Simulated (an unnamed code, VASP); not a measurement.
# One calculation of AlAs, two programs

Contents of INCAR:

```
SYSTEM = AlAs
ALGO     = Normal         ! electronic algorithm
DIPOL    = 0.5 0.5 0.385
EDIFF    = 1E-6           ! SCF threshold, eV
ENCUT    = 400            ! plane-wave cutoff, eV
GGA      = PE             ! functional
GGA_COMPAT= .False.      
IDIPOL   = 3            
ISIF     = 2              ! what is computed and relaxed
ISMEAR   = 0              ! smearing method
LASPH    = .True.         ! aspherical terms in the spheres
LCHARG   = .True.         ! write CHGCAR
LDIPOL   = .True.       
LELF     = .True.         ! ELF
LREAL    = .False.        ! projectors in reciprocal space
LVACPOTAV= .True.       
LVHAR    = .True.       
LWAVE    = .False.        ! write WAVECAR
NBANDS   = 51             ! bands
NELM     = 120            ! most SCF steps
NELMDL   = -8           
PREC     = Accurate       ! precision mode
SIGMA    = 0.05           ! smearing width, eV
```

The input KPOINTS:

```
k-points
0
Gamma
  8 6 1
  0 0 0
```

Contents of POSCAR:

```
AlAs
1.0
    4.0501042810      0.0000000000      0.0000000000
    0.0000000000      5.7277124277      0.0000000000
    0.0000000000      0.0000000000     36.3388616390
Al As
9 9
Direct
    0.0000000000      0.0701883298      0.1753832036
    0.5000000000      0.4894274334      0.2147023630
    0.0000000000     -0.0051640413      0.2738823564
    0.5000000000      0.4945801271      0.3283966400
    0.0000000000     -0.0044866371      0.3850347428
    0.5000000000      0.4956684668      0.4399507197
    1.0000000000     -0.0045333174      0.4967853761
    0.5000000000      0.4998626131      0.5501551928
    0.0000000000     -0.0335892033      0.6121395698
    0.5000000000      0.2734679877      0.1554290631
    0.0000000000      0.7406497311      0.2180438129
    0.5000000000      0.2475184623      0.2723014413
    0.0000000000      0.7447087577      0.3293928943
    0.5000000000      0.2454651319      0.3842954226
    1.0000000000      0.7455608809      0.4408146089
    0.5000000000      0.2441177451      0.4954805270
    0.0000000000      0.7462739304      0.5527447377
    0.5000000000      0.2452959048      0.6055165953
```

Input for the unnamed code:

```yaml
crystal:
  lattice:
    - [4.050104281, 0.0, 0.0]
    - [0.0, 5.7277124277, 0.0]
    - [0.0, 0.0, 36.338861639]
  atoms:
    - { symbol: Al, position: [0.0, 0.0701883298, 0.1753832036] }
    - { symbol: As, position: [0.5, 0.2734679877, 0.1554290631] }
    - { symbol: Al, position: [0.5, 0.4894274334, 0.214702363] }
    - { symbol: As, position: [0.0, 0.7406497311, 0.2180438129] }
    - { symbol: Al, position: [0.0, -0.0051640413, 0.2738823564] }
    - { symbol: As, position: [0.5, 0.2475184623, 0.2723014413] }
    - { symbol: Al, position: [0.5, 0.4945801271, 0.32839664] }
    - { symbol: As, position: [0.0, 0.7447087577, 0.3293928943] }
    - { symbol: Al, position: [0.0, -0.0044866371, 0.3850347428] }
    - { symbol: As, position: [0.5, 0.2454651319, 0.3842954226] }
    - { symbol: Al, position: [0.5, 0.4956684668, 0.4399507197] }
    - { symbol: As, position: [1.0, 0.7455608809, 0.4408146089] }
    - { symbol: Al, position: [1.0, -0.0045333174, 0.4967853761] }
    - { symbol: As, position: [0.5, 0.2441177451, 0.495480527] }
    - { symbol: Al, position: [0.5, 0.4998626131, 0.5501551928] }
    - { symbol: As, position: [0.0, 0.7462739304, 0.5527447377] }
    - { symbol: Al, position: [0.0, -0.0335892033, 0.6121395698] }
    - { symbol: As, position: [0.5, 0.2452959048, 0.6055165953] }
basis:
  ecutwfc: 420
kpoints:
  mp_grid: { grid: [8, 6, 1] }
hamiltonian:
  xc: pbe
  pseudopotentials: { kind: paw, paw: { folder: soft_1 } }
scf:
  occupations: { method: gaussian, width: 0.05 }
  n_extra_bands: 12
  max_iter: 160
output:
  forces: true
  eigenvalues: true
efield:
  axis: 3
  dipole_correction: true
```

Alike in both runs: task single point; functional PBE; k mesh 8 × 6 × 1; occupations gaussian, width 0.05 eV; no spin polarisation.

```csv
,VASP,unnamed code
version,VASP 6.6.1,unnamed code
potentials or method,"VASP PAW PBE potentials, release 64 (Al, As), cutoff 400 eV","scalar-relativistic, plane waves, PAW"
valence electrons in the cell,72,162
```

VASP gave:

* gap on the k mesh at the Fermi level (eV): 0.32
* least direct gap on the mesh (eV): 0.43
* rms of the force components (eV/Å): 0.416

Task: What did the unnamed code give for the same quantities?

Result: gap on the k mesh at the Fermi level (eV): 0.33; least direct gap on the mesh (eV): 0.43; rms of the force components (eV/Å): 0.418.

The functional is the same, so the differences come from potentials, cutoffs and numerics. VASP's potentials hold 72 valence electrons a cell and the unnamed code's 162, so a difference there can come from the potentials and not from the codes.

Cost of the runs:

|  | unnamed code | VASP |
| --- | --- | --- |
| wall time | 11 s | not given |
| run on | 4 threads | 1 core |
| processor | AMD EPYC 7R13 (Zen 3) | Intel Xeon Platinum 8259CL (Skylake/Cascade Lake) |
| GPUs | 1 NVIDIA H100 GPU | none |
| launch command | not recorded | `mpirun -np 1 vasp_std > vasp.out` |

Each time is that of a single run on a host shared with other jobs, which can slow it. A time includes anything else that the run computed. The unnamed code was a development build.
